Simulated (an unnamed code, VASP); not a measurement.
**Se in VASP and in the unnamed code**

```
Se
1.0
     7.17809    0.00000    0.00000
    -3.58904    6.21640    0.00000
     0.00000    0.00000    3.27130
Se
8
Cartesian
  5.1323 1.1811 1.6356
  3.5890 3.8542 1.6356
  2.0458 1.1811 1.6356
  -1.5433 5.0353 1.6356
  0.0000 2.3622 1.6356
  1.5433 5.0353 1.6356
  0.0000 4.1443 0.0000
  3.5890 2.0721 0.0000
```

Alike in both runs: task relaxation of cell and atoms; functional PBE; k mesh 3 × 3 × 6; occupations gaussian, width 0.1 eV; no spin polarisation.

|  | VASP | unnamed code |
| --- | --- | --- |
| version | VASP 6.6.1 | unnamed code |
| potentials or method | VASP PAW PBE potentials, release 64 (Se), cutoff 600 eV | scalar-relativistic, plane waves, PAW |
| valence electrons in the cell | 48 | 128 |

The unnamed code gave:

- gap on the k mesh at the Fermi level, each at its own relaxed structure (eV): none
- relaxed volume (Å³/atom): 29.22
- relaxed length of the cell vector where the two differ most in proportion (Å): 4.485

Q: Which values does VASP return?

A: gap on the k mesh at the Fermi level, each at its own relaxed structure (eV): none; relaxed volume (Å³/atom): 29.28; relaxed length of the cell vector where the two differ most in proportion (Å): 4.518.

A gap of «none» marks a metal or a gap that the smearing closes. VASP's potentials hold 48 valence electrons a cell and the unnamed code's 128, so a difference there can come from the potentials and not from the codes.

Noted on VASP's run: the volume moved by over 15 %.

How long it took:

|  | VASP | unnamed code |
| --- | --- | --- |
| wall time | not given | 177 s |
| run on | 1 core | 1 thread |
| processor | Intel Xeon 8259CL | Arm Neoverse V2 |
| launch command | `mpirun -np 1 vasp_std > vasp.out` | `dft run input.yaml --threads 1 --pin off --max-ram 2560MiB --backend cpu --events-out ev --progress --plain --runs-dir out` |

Each run was timed once on a shared host, so it is rough. The unnamed code's time covers its whole relaxation, of 16 steps. The unnamed code was a development build.
